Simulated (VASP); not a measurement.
# AlN (F-43m) in VASP: relaxation of cell and atoms with r2SCAN

Aim: the relaxation of cell and atoms of AlN with r2SCAN.

Everything below comes from runs of VASP 6.6.1. Logs are shortened: lines on timing, memory, paths and dates and some standing lists are left out, and cuts for length are marked.

## 1. The cell of the first run

The structure is cubic, space group F-43m (No. 216). Conventional cell: a = 4.368 Å, b = 4.368 Å, c = 4.368 Å, α = 90.00°, β = 90.00°, γ = 90.00°. Al (site symmetry -43m) has 4 N at 1.89 Å within 2.5 Å. N (site symmetry -43m) has 4 Al at 1.89 Å within 2.5 Å.

## 2. Relaxation of cell and atoms, r2SCAN

Contents of POSCAR:

```
AlN
1.0
    0.0000000000      2.1839935596      2.1839935596
    2.1839935596      0.0000000000      2.1839935596
    2.1839935596      2.1839935596      0.0000000000
Al N
1 1
Direct
    0.0000000000      0.0000000000      0.0000000000
    0.7500000000      0.7500000000      0.7500000000
```

Contents of INCAR.step1:

```
SYSTEM = AlN
PREC = Accurate
ENCUT = 660
ISMEAR = 0
SIGMA = 0.02
LREAL = .False.
LASPH = .True.
NELM = 120
GGA = PE
ALGO = Normal
EDIFF = 1E-5
LWAVE = .True.
LCHARG = .False.
GGA_COMPAT = .False.
IBRION = 2
ISIF = 3
EDIFFG = -0.005
NELMIN = 4
NSW = 100
```

Contents of INCAR.step2:

```
SYSTEM = AlN
PREC = Accurate
ENCUT = 660
EDIFF = 1E-7
ISMEAR = 0
SIGMA = 0.02
LREAL = .False.
LASPH = .True.
NELM = 120
ALGO = Normal
ISIF = 3
LWAVE = .False.
LCHARG = .False.
METAGGA = R2SCAN
LMIXTAU = .True.
IBRION = 2
NSW = 100
EDIFFG = -0.002
ISTART = 1
GGA_COMPAT = .False.
NELMIN = 4
```

Contents of KPOINTS:

```
regular mesh
0
Gamma
  10 10 10
  0 0 0
```

Potentials or basis: VASP PAW PBE potentials, release 64 (Al, N).

Started as:

```console
$ cat potpaw_PBE.64/Al/POTCAR potpaw_PBE.64/N/POTCAR > POTCAR
$ cp INCAR.step1 INCAR
$ mpirun -np 1 vasp_std > vasp.out
$ cp INCAR.step2 INCAR
$ mpirun -np 1 vasp_std > vasp.out
```

OUTCAR:

```text
SYSTEM = AlN
   PREC = Accurate
   ENCUT = 660
   EDIFF = 1E-7
   ISMEAR = 0
   LREAL = .False.
   LASPH = .True.
   NELM = 120
   ISIF = 3
   METAGGA = R2SCAN
   IBRION = 2
   NSW = 100
   EDIFFG = -0.002
   ISTART = 1
   NELMIN = 4

 ion  position               nearest neighbor table
   1  0.000  0.000  0.000-   2 1.89   2 1.89   2 1.89   2 1.89
   2  0.750  0.750  0.750-   1 1.89   1 1.89   1 1.89   1 1.89

  LATTYP: Found a face centered cubic cell.
 ALAT       =     4.3679871192

  Lattice vectors:

 A1 = (   0.0000000000,   2.1839935596,   2.1839935596)
 A2 = (   2.1839935596,   0.0000000000,   2.1839935596)
 A3 = (   2.1839935596,   2.1839935596,   0.0000000000)

Analysis of symmetry for initial positions (statically):
=====================================================================
 Subroutine PRICEL returns:
 Original cell was already a primitive cell.

 Routine SETGRP: Setting up the symmetry group for a
 face centered cubic supercell.

 Subroutine GETGRP returns: Found 24 space group operations
 (whereof 24 operations were pure point group operations)
 out of a pool of 48 trial point group operations.

The static configuration has the point symmetry T_d .

Analysis of symmetry for dynamics (positions and initial velocities):
=====================================================================
 Subroutine PRICEL returns:
 Original cell was already a primitive cell.

 Routine SETGRP: Setting up the symmetry group for a
 face centered cubic supercell.

 Subroutine GETGRP returns: Found 24 space group operations
 (whereof 24 operations were pure point group operations)
 out of a pool of 48 trial point group operations.

The dynamic configuration has the point symmetry T_d .

 Subroutine INISYM returns: Found 24 space group operations
 (whereof 24 operations are pure point group operations),
 and found     1 'primitive' translations

----------------------------------------------------------------------------------------

                                     Primitive cell

  volume of cell :      20.8345

  direct lattice vectors                    reciprocal lattice vectors
     0.000000000  2.183993560  2.183993560    -0.228938404  0.228938404  0.228938404
     2.183993560  0.000000000  2.183993560     0.228938404 -0.228938404  0.228938404
     2.183993560  2.183993560  0.000000000     0.228938404  0.228938404 -0.228938404

  length of vectors
     3.088633312  3.088633312  3.088633312     0.396532948  0.396532948  0.396532948

  position of ions in fractional coordinates (direct lattice)
     0.000000000  0.000000000  0.000000000
     0.750000000  0.750000000  0.750000000

  ion indices of the primitive-cell ions
   primitive index   ion index
                 1           1
                 2           2

----------------------------------------------------------------------------------------

 KPOINTS: regular mesh

Automatic generation of k-mesh.
 Grid dimensions read from file:
 generate k-points for:   10   10   10

 Generating k-lattice:

  Cartesian coordinates                     Fractional coordinates (reciprocal lattice)
    -0.022893840  0.022893840  0.022893840     0.100000000  0.000000000  0.000000000
     0.022893840 -0.022893840  0.022893840     0.000000000  0.100000000  0.000000000
     0.022893840  0.022893840 -0.022893840     0.000000000  0.000000000  0.100000000

  Length of vectors
     0.039653295  0.039653295  0.039653295

  Shift w.r.t. Gamma in fractional coordinates (k-lattice)
     0.000000000  0.000000000  0.000000000

 Subroutine IBZKPT returns following result:
 ===========================================

 Found     47 irreducible k-points:

 Following reciprocal coordinates:
            Coordinates               Weight
  0.000000  0.000000  0.000000      1.000000
  0.100000  0.000000  0.000000      8.000000
  0.200000  0.000000  0.000000      8.000000
  0.300000  0.000000  0.000000      8.000000
  0.400000  0.000000  0.000000      8.000000
  0.500000  0.000000  0.000000      4.000000
[... 16 lines left out ...]
  0.300000  0.300000  0.000000      6.000000
  0.400000  0.300000  0.000000     24.000000
 [... further k-points ...]
   k-points           NKPTS =     47   k-points in BZ     NKDIM =     47   number of bands    NBANDS=      8
   number of dos      NEDOS =    301   number of ions     NIONS =      2
   total plane-waves  NPLWV =  21952
   dimension x,y,z NGX =    28 NGY =   28 NGZ =   28
   dimension x,y,z NGXF=    56 NGYF=   56 NGZF=   56
   ions per type =               1   1
   NGX,Y,Z   is equivalent  to a cutoff of  15.07, 15.07, 15.07 a.u.
   NGXF,Y,Z  is equivalent  to a cutoff of  30.14, 30.14, 30.14 a.u.
 SYSTEM =  AlN
   PREC   = accura    normal or accurate (medium, high low for compatibility)
   ISTART =      1    job   : 0-new  1-cont  2-samecut
   ICHARG =      0    charge: 1-file 2-atom 10-const
   ISPIN  =      1    spin polarized calculation?
   LNONCOLLINEAR =      F non collinear calculations
   LSORBIT =      F    spin-orbit coupling
   LASPH  =      T    aspherical Exc in radial PAW
   ENCUT  =  660.0 eV  48.51 Ry    6.96 a.u.   6.47  6.47  6.47*2*pi/ulx,y,z
   NELM   =    120;   NELMIN=  4; NELMDL=  0     # of ELM steps
   EDIFF  = 0.1E-06   stopping-criterion for ELM
   LREAL  =      F    real-space projection
   EDIFFG = -.2E-02   stopping-criterion for IOM
   NSW    =    100    number of steps for IOM
   IBRION =      2    ionic relax: 0-MD 1-quasi-New 2-CG
   NFREE  =      1    steps in history (QN), initial steepest desc. (CG)
   ISIF   =      3    stress and relaxation
   ISYM   =      2    0-nonsym 1-usesym 2-fastsym
   POTIM  = 0.5000    time-step for ionic-motion
   TEBEG  =    0.0;   TEEND  =   0.0 temperature during run
   PSTRESS=    0.0 pullay stress
   NELECT =       8.0000    total number of electrons
   NUPDOWN=      -1.0000    fix difference up-down
   EMIN   =  10.00;   EMAX   =-10.00  energy-range for DOS
   EFERMI =   0.00;   METHOD = LEGACY
   ISMEAR =     0;   SIGMA  =   0.02  broadening in eV -4-tet -1-fermi 0-gaus
   EFERMI_NEDOS =   21; number of points for ismear=-14 and -15
   IALGO  =     38    algorithm
   IMIX   =      4    mixing-type and parameters
     AMIX     =   0.40;   BMIX     =  1.00
     AMIX_MAG =   1.60;   BMIX_MAG =  1.00
  volume/ion in A,a.u.               =      10.42        70.30
  Fermi-wavevector in a.u.,A,eV,Ry     =   1.189899  2.248583 19.263943  1.415860
  Thomas-Fermi vector in A             =   2.325996
   LORBIT       =      0    0 simple, 1 ext, 2 COOP (PROOUT), +10 PAW based schemes
   METAGGA = R2SCAN    functional components
   LHFCALC =     F    Hartree Fock is set to
   AEXX    =    0.0000 exact exchange contribution
   IVDW    =     0    specifies the selected vdW correction
   LEPSILON=     F    determine dielectric tensor
   LRPA    =     F    only Hartree local field effects (RPA)
 conjugate gradient relaxation of ions
 non-spin polarized calculation
 Gauss-broadening in eV      SIGMA  =   0.02
  energy-cutoff  :      660.00
  volume of cell :       20.83
 maximum number of plane-waves:       821
 NGX is ok and might be reduce to    28

--------------------------------------- Ionic step        1  -------------------------------------------

 number of electron       7.9999999 magnetization

 Free energy of the ion-electron system (eV)
  ---------------------------------------------------
  ext. energy  EPLUGINS =         0.00000000
  ---------------------------------------------------
  free energy    TOTEN  =       -19.17883440 eV

  energy without entropy =      -19.17883440  energy(sigma->0) =      -19.17883440

------------------------ aborting loop because EDIFF is reached ----------------------------------------

  FORCE on cell =-STRESS in cart. coord.  units (eV):
  Direction    XX          YY          ZZ          XY          YZ          ZX
  --------------------------------------------------------------------------------------
  -------------------------------------------------------------------------------------
  Total       -0.0128305     -0.0128305     -0.0128305     -0.0000000      0.0000000      0.0000000
  in kB       -0.9866686     -0.9866686     -0.9866686     -0.0000000      0.0000000      0.0000000
  external PRESSURE =      -0.9866686 kB  Pullay stress =       0.0000000 kB
[... 93 lines left out ...]
  energy  without entropy=      -19.1788354553  energy(sigma->0) =      -19.17883546

--------------------------------------- Ionic step        4  -------------------------------------------

 number of electron       7.9999999 magnetization

 Free energy of the ion-electron system (eV)
  ---------------------------------------------------
  ext. energy  EPLUGINS =         0.00000000
  ---------------------------------------------------
  free energy    TOTEN  =       -19.17883484 eV

  energy without entropy =      -19.17883484  energy(sigma->0) =      -19.17883484

 E-fermi :   5.8398     XC(G=0): -11.4206

 val. band max:        5.6974318726   @ k =   0.0000   0.0000   0.0000
 cond. band min:       9.6324200146   @ k =   0.5000   0.5000   0.0000
 fundamental gap:      3.9349881420
 Fermi energy:         5.8397800208

 k-point     1 :       0.0000    0.0000    0.0000
  band No.  band energies     occupation
      1     -10.0476      2.00000
      2       5.6974      2.00000
      3       5.6974      2.00000
      4       5.6974      2.00000
      5      10.5941      0.00000
      6      19.2237      0.00000
      7      19.2237      0.00000
      8      19.2237      0.00000
[... 243 lines left out ...]
 k-point    24 :       0.4000    0.3000    0.0000
  band No.  band energies     occupation
      1      -8.0583      2.00000
      2       1.5045      2.00000
      3       3.9778      2.00000
      4       4.2702      2.00000
      5      11.2720      0.00000
      6      16.1213      0.00000
      7      19.0029      0.00000
      8      21.3876      0.00000

 [... further k-points ...]

------------------------ aborting loop because EDIFF is reached ----------------------------------------

  FORCE on cell =-STRESS in cart. coord.  units (eV):
  Direction    XX          YY          ZZ          XY          YZ          ZX
  --------------------------------------------------------------------------------------
  -------------------------------------------------------------------------------------
  Total        0.0000650      0.0000650      0.0000650      0.0000000      0.0000000      0.0000000
  in kB        0.0050023      0.0050023      0.0050023      0.0000000      0.0000000      0.0000000
  external PRESSURE =       0.0050023 kB  Pullay stress =       0.0000000 kB
[... 17 lines left out ...]
  FREE ENERGIE OF THE ION-ELECTRON SYSTEM (eV)
  ---------------------------------------------------
  free  energy   TOTEN  =       -19.1788348358 eV

  energy  without entropy=      -19.1788348358  energy(sigma->0) =      -19.17883484

 reached required accuracy - stopping structural energy minimisation
```

Run time: 2.6 min. Hardware: 1 thread of Intel Xeon (Emerald Rapids), shared host; peak memory 0.16 GiB.

Results:

```
Free energy                           : -19.1788 eV
Relaxed volume                        : 10.41 Å³/atom
Relaxed cell                          : a = 3.088 Å, b = 3.088 Å, c = 3.088 Å, α = 60.00°, β = 60.00°, γ = 60.00°
Space group after relaxing (to 0.1 Å) : F-43m (No. 216)
Energy gained by relaxing             : 0.0 meV/atom
Ionic steps                           : 4
Pressure after relaxing               : 0.0 GPa
Band gap on the k mesh                : 3.94 eV (least direct gap 4.90 eV)
```

Final structure:
```xyz
2
Lattice="0.0000 2.1837 2.1837 2.1837 0.0000 2.1837 2.1837 2.1837 0.0000" Properties=species:S:1:pos:R:3 pbc="T T T"
Al    4.3673    2.1837    2.1837
N     3.2755    3.2755    3.2755
```

Caveat: the PAW data sets were made with another functional, which shifts forces and pressure a little. A k mesh can miss the band edges.
